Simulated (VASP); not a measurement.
# Pb (I4/mmm) in VASP: single point with r2SCAN

Aim: the single point of Pb with r2SCAN.

Everything below comes from runs of VASP 6.6.1. Logs are shortened: lines on timing, memory, paths and dates and some standing lists are left out, and cuts for length are marked.

## (1) The cell of the first run

Symmetry: I4/mmm, No. 139, tetragonal system. Conventional cell: a = 3.100 Å, b = 3.100 Å, c = 2.932 Å, α = 90.00°, β = 90.00°, γ = 90.00°. Within 3.5 Å of Pb (site symmetry 4/mmm) lie 14 Pb at 2.64 to 3.10 Å.

## (2) Single point, r2SCAN

Input file POSCAR:

```
Pb
1.0
   -1.5500762875      1.5500762875      1.4661561392
    1.5500762875     -1.5500762875      1.4661561392
    1.5500762875      1.5500762875     -1.4661561392
Pb
1
Direct
    0.0000000000      0.0000000000      0.0000000000
```

Input file INCAR.step1:

```
SYSTEM = Pb
PREC     = Accurate       ! precision mode
ENCUT    = 520            ! plane-wave cutoff, eV
ISMEAR   = 0              ! smearing method
SIGMA    = 0.1            ! smearing width, eV
LREAL    = .False.        ! projectors in reciprocal space
LASPH    = .True.         ! aspherical terms in the spheres
NELM     = 80             ! most SCF steps
NBANDS   = 13             ! bands
GGA      = PE             ! functional
ALGO     = Normal         ! electronic algorithm
EDIFF    = 1E-4           ! SCF threshold, eV
LWAVE    = .True.         ! write WAVECAR
LCHARG   = .False.        ! write CHGCAR
```

Input file INCAR.step2:

```
SYSTEM = Pb
PREC     = Accurate       ! precision mode
ENCUT    = 520            ! plane-wave cutoff, eV
EDIFF    = 1E-6           ! SCF threshold, eV
ISMEAR   = 0              ! smearing method
SIGMA    = 0.1            ! smearing width, eV
LREAL    = .False.        ! projectors in reciprocal space
LASPH    = .True.         ! aspherical terms in the spheres
NELM     = 80             ! most SCF steps
ALGO     = Normal         ! electronic algorithm
ISIF     = 2              ! what is computed and relaxed
LWAVE    = .False.        ! write WAVECAR
LCHARG   = .False.        ! write CHGCAR
METAGGA  = R2SCAN         ! meta-GGA
LMIXTAU  = .True.       
NBANDS   = 13             ! bands
ISTART   = 1
```

Input file KPOINTS:

```
regular mesh
0
Gamma
  8 8 8
  0 0 0
```

Potentials or basis: VASP PAW PBE potentials, release 64 (Pb_d).

Run with:

```console
cat potpaw_PBE.64/Pb_d/POTCAR > POTCAR
cp INCAR.step1 INCAR
mpirun -np 1 vasp_std > vasp.out
cp INCAR.step2 INCAR
mpirun -np 1 vasp_std > vasp.out
```

OUTCAR:

```text
SYSTEM = Pb
   PREC = Accurate
   ENCUT = 520
   EDIFF = 1E-6
   ISMEAR = 0
   LREAL = .False.
   LASPH = .True.
   NELM = 80
   ISIF = 2
   METAGGA = R2SCAN
   ISTART = 1

 ion  position               nearest neighbor table
   1  0.000  0.000  0.000-

  LATTYP: Found a body centered tetragonal cell.
 ALAT       =     3.1001525750
 C/A-ratio  =     0.9458606335

  Lattice vectors:

 A1 = (  -1.5500762875,   1.5500762875,   1.4661561392)
 A2 = (   1.5500762875,  -1.5500762875,   1.4661561392)
 A3 = (   1.5500762875,   1.5500762875,  -1.4661561392)

Analysis of symmetry for initial positions (statically):
=====================================================================
 Subroutine PRICEL returns:
 Original cell was already a primitive cell.

 Routine SETGRP: Setting up the symmetry group for a
 body centered tetragonal supercell.

 Subroutine GETGRP returns: Found 16 space group operations
 (whereof 16 operations were pure point group operations)
 out of a pool of 16 trial point group operations.

The static configuration has the point symmetry D_4h.

Analysis of symmetry for dynamics (positions and initial velocities):
=====================================================================
 Subroutine PRICEL returns:
 Original cell was already a primitive cell.

 Routine SETGRP: Setting up the symmetry group for a
 body centered tetragonal supercell.

 Subroutine GETGRP returns: Found 16 space group operations
 (whereof 16 operations were pure point group operations)
 out of a pool of 16 trial point group operations.

The dynamic configuration has the point symmetry D_4h.

 Subroutine INISYM returns: Found 16 space group operations
 (whereof 16 operations are pure point group operations),
 and found     1 'primitive' translations

----------------------------------------------------------------------------------------

                                     Primitive cell

  volume of cell :      14.0911

  direct lattice vectors                    reciprocal lattice vectors
    -1.550076288  1.550076288  1.466156139     0.000000000  0.322564769  0.341027798
     1.550076288 -1.550076288  1.466156139     0.322564769  0.000000000  0.341027798
     1.550076288  1.550076288 -1.466156139     0.322564769  0.322564769  0.000000000

  length of vectors
     2.637249859  2.637249859  2.637249859     0.469412387  0.469412387  0.456175471

  position of ions in fractional coordinates (direct lattice)
     0.000000000  0.000000000  0.000000000

  ion indices of the primitive-cell ions
   primitive index   ion index
                 1           1

----------------------------------------------------------------------------------------

 KPOINTS: regular mesh

Automatic generation of k-mesh.
 Grid dimensions read from file:
 generate k-points for:    8    8    8

 Generating k-lattice:

  Cartesian coordinates                     Fractional coordinates (reciprocal lattice)
     0.000000000  0.040320596  0.042628475     0.125000000  0.000000000  0.000000000
     0.040320596  0.000000000  0.042628475     0.000000000  0.125000000  0.000000000
     0.040320596  0.040320596  0.000000000     0.000000000  0.000000000  0.125000000

  Length of vectors
     0.058676548  0.058676548  0.057021934

  Shift w.r.t. Gamma in fractional coordinates (k-lattice)
     0.000000000  0.000000000  0.000000000

 Subroutine IBZKPT returns following result:
 ===========================================

 Found     59 irreducible k-points:

 Following reciprocal coordinates:
            Coordinates               Weight
  0.000000  0.000000  0.000000      1.000000
  0.125000  0.000000 -0.000000      8.000000
  0.250000  0.000000 -0.000000      8.000000
  0.375000  0.000000 -0.000000      8.000000
  0.500000  0.000000 -0.000000      4.000000
  0.125000  0.125000 -0.000000      8.000000
[... 16 lines left out ...]
  0.250000  0.125000  0.125000     16.000000
  0.375000  0.125000  0.125000      8.000000
 [... further k-points ...]
   k-points           NKPTS =     59   k-points in BZ     NKDIM =     59   number of bands    NBANDS=     13
   number of dos      NEDOS =    301   number of ions     NIONS =      1
   total plane-waves  NPLWV =   8000
   dimension x,y,z NGX =    20 NGY =   20 NGZ =   20
   dimension x,y,z NGXF=    40 NGYF=   40 NGZF=   40
   ions per type =               1
   NGX,Y,Z   is equivalent  to a cutoff of  12.61, 12.61, 12.61 a.u.
   NGXF,Y,Z  is equivalent  to a cutoff of  25.22, 25.22, 25.22 a.u.
 SYSTEM =  Pb
   PREC   = accura    normal or accurate (medium, high low for compatibility)
   ISTART =      1    job   : 0-new  1-cont  2-samecut
   ICHARG =      0    charge: 1-file 2-atom 10-const
   ISPIN  =      1    spin polarized calculation?
   LNONCOLLINEAR =      F non collinear calculations
   LSORBIT =      F    spin-orbit coupling
   LASPH  =      T    aspherical Exc in radial PAW
   ENCUT  =  520.0 eV  38.22 Ry    6.18 a.u.   4.90  4.90  4.90*2*pi/ulx,y,z
   NELM   =     80;   NELMIN=  2; NELMDL=  0     # of ELM steps
   EDIFF  = 0.1E-05   stopping-criterion for ELM
   LREAL  =      F    real-space projection
   EDIFFG = 0.1E-04   stopping-criterion for IOM
   NSW    =      0    number of steps for IOM
   IBRION =     -1    ionic relax: 0-MD 1-quasi-New 2-CG
   NFREE  =      0    steps in history (QN), initial steepest desc. (CG)
   ISIF   =      2    stress and relaxation
   ISYM   =      2    0-nonsym 1-usesym 2-fastsym
   POTIM  = 0.5000    time-step for ionic-motion
   TEBEG  =    0.0;   TEEND  =   0.0 temperature during run
   PSTRESS=    0.0 pullay stress
   NELECT =      14.0000    total number of electrons
   NUPDOWN=      -1.0000    fix difference up-down
   EMIN   =  10.00;   EMAX   =-10.00  energy-range for DOS
   EFERMI =   0.00;   METHOD = LEGACY
   ISMEAR =     0;   SIGMA  =   0.10  broadening in eV -4-tet -1-fermi 0-gaus
   EFERMI_NEDOS =   21; number of points for ismear=-14 and -15
   IALGO  =     38    algorithm
   IMIX   =      4    mixing-type and parameters
     AMIX     =   0.40;   BMIX     =  1.00
     AMIX_MAG =   1.60;   BMIX_MAG =  1.00
  volume/ion in A,a.u.               =      14.09        95.09
  Fermi-wavevector in a.u.,A,eV,Ry     =   1.633561  3.086983 36.307445  2.668522
  Thomas-Fermi vector in A             =   2.725346
   LORBIT       =      0    0 simple, 1 ext, 2 COOP (PROOUT), +10 PAW based schemes
   METAGGA = R2SCAN    functional components
   LHFCALC =     F    Hartree Fock is set to
   AEXX    =    0.0000 exact exchange contribution
   IVDW    =     0    specifies the selected vdW correction
   LEPSILON=     F    determine dielectric tensor
   LRPA    =     F    only Hartree local field effects (RPA)
 non-spin polarized calculation
 Gauss-broadening in eV      SIGMA  =   0.10
  energy-cutoff  :      520.00
  volume of cell :       14.09
 maximum number of plane-waves:       392
   NGX =  9   NGY =  9   NGZ =  9

 number of electron      13.9999997 magnetization

 Free energy of the ion-electron system (eV)
  ---------------------------------------------------
  ext. energy  EPLUGINS =         0.00000000
  ---------------------------------------------------
  free energy    TOTEN  =       -50.32782896 eV

  energy without entropy =      -50.32553649  energy(sigma->0) =      -50.32668272

 E-fermi :  20.7576     XC(G=0): -15.8240

 val. band max:       20.7363970179   @ k =  -0.2500  -0.3750   0.1250
 cond. band min:      20.9426947843   @ k =  -0.2500  -0.2500   0.1250
 fundamental gap:      0.2062977664
 Fermi energy:        20.7575715086

 k-point     1 :       0.0000    0.0000    0.0000
  band No.  band energies     occupation
      1      -0.7016      2.00000
      2      -0.4325      2.00000
      3      -0.1436      2.00000
      4      -0.1436      2.00000
      5       1.1876      2.00000
      6       1.5462      2.00000
      7      30.8985      0.00000
      8      30.8985      0.00000
      9      32.2084      0.00000
     10      38.0105      0.00000
     11      38.0105      0.00000
     12      39.9019      0.00000
     13      40.4378      0.00000

 k-point     2 :       0.1250    0.0000   -0.0000
  band No.  band energies     occupation
      1      -0.4460      2.00000
      2      -0.3586      2.00000
      3       0.0959      2.00000
      4       0.2204      2.00000
      5       1.1993      2.00000
      6       1.4487      2.00000
      7      30.3237      0.00000
      8      31.1847      0.00000
      9      31.4739      0.00000
     10      34.8731      0.00000
     11      35.5593      0.00000
     12      36.3417      0.00000
     13      42.3508      0.00000

 k-point     3 :       0.2500    0.0000   -0.0000
  band No.  band energies     occupation
      1      -0.7242      2.00000
      2      -0.6564      2.00000
      3       1.0018      2.00000
      4       1.2271      2.00000
      5       1.3836      2.00000
      6       2.5345      2.00000
      7      24.5522      0.00000
      8      28.9046      0.00000
      9      31.1225      0.00000
     10      33.0680      0.00000
     11      33.8506      0.00000
     12      37.2595      0.00000
     13      41.8877      0.00000
[... 305 lines left out ...]
 k-point    23 :       0.2500    0.1250    0.1250
  band No.  band energies     occupation
      1      -0.8464      2.00000
      2      -0.6617      2.00000
      3       1.0500      2.00000
      4       1.3479      2.00000
      5       1.5203      2.00000
      6       8.1507      2.00000
      7      18.1459      2.00000
      8      22.6894      0.00000
      9      23.8624      0.00000
     10      36.1477      0.00000
     11      39.8737      0.00000
     12      40.6641      0.00000
     13      42.6550      0.00000

 k-point    24 :       0.3750    0.1250    0.1250
  band No.  band energies     occupation
      1      -0.9154      2.00000
      2      -0.7826      2.00000
      3       1.3570      2.00000
      4       1.4227      2.00000
      5       1.5967      2.00000
      6      12.6368      2.00000
      7      12.9027      2.00000
      8      21.7131      0.00000
      9      23.1750      0.00000
     10      36.7582      0.00000
     11      39.7367      0.00000
     12      40.0399      0.00000
     13      45.2161      0.00000

 [... further k-points ...]

------------------------ aborting loop because EDIFF is reached ----------------------------------------

  FORCE on cell =-STRESS in cart. coord.  units (eV):
  Direction    XX          YY          ZZ          XY          YZ          ZX
  --------------------------------------------------------------------------------------
  -------------------------------------------------------------------------------------
  Total       21.1327826     21.1327826     21.6011690      0.0000000     -0.0000000     -0.0000000
  in kB     2402.8181718   2402.8181718   2456.0741645      0.0000000     -0.0000000     -0.0000000
  external PRESSURE =    2420.5701694 kB  Pullay stress =       0.0000000 kB

 VOLUME and BASIS-vectors are now :
 -----------------------------------------------------------------------------
  energy-cutoff  :      520.00
  volume of cell :       14.09
      direct lattice vectors                 reciprocal lattice vectors
    -1.550076288  1.550076288  1.466156139     0.000000000  0.322564769  0.341027798
     1.550076288 -1.550076288  1.466156139     0.322564769  0.000000000  0.341027798
     1.550076288  1.550076288 -1.466156139     0.322564769  0.322564769  0.000000000

 POSITION                                       TOTAL-FORCE (eV/Angst)
 -----------------------------------------------------------------------------------
      0.00000      0.00000      0.00000         0.000000     -0.000000     -0.000000
 -----------------------------------------------------------------------------------
    total drift:                                0.000000     -0.000000      0.000000

  FREE ENERGIE OF THE ION-ELECTRON SYSTEM (eV)
  ---------------------------------------------------
  free  energy   TOTEN  =       -50.3278289614 eV

  energy  without entropy=      -50.3255364863  energy(sigma->0) =      -50.32668272
```

It took 34 s on 1 thread of Intel Xeon 6975P-C (Granite Rapids), shared host; peak memory 0.13 GiB.

Results:

```yaml
Free_energy: -50.3278 eV
Pressure: 242.1 GPa
Band_gap_on_the_k_mesh: zero (bands 7 and 8 overlap by 14.40 eV)
```

Stress tensor (GPa, compression positive):
```
240.28   0.00   0.00
  0.00 240.28   0.00
  0.00   0.00 245.61
```

Caveat: the k points lie up to 0.37 Å⁻¹ apart, too coarse for converged energies and pressures of a metal; the PAW data sets were made with another functional, which shifts forces and pressure a little; spin-orbit coupling is left out, which moves the levels of the heavy elements.

The gap in the log of VASP goes by the Fermi energy; the results here count the filled bands.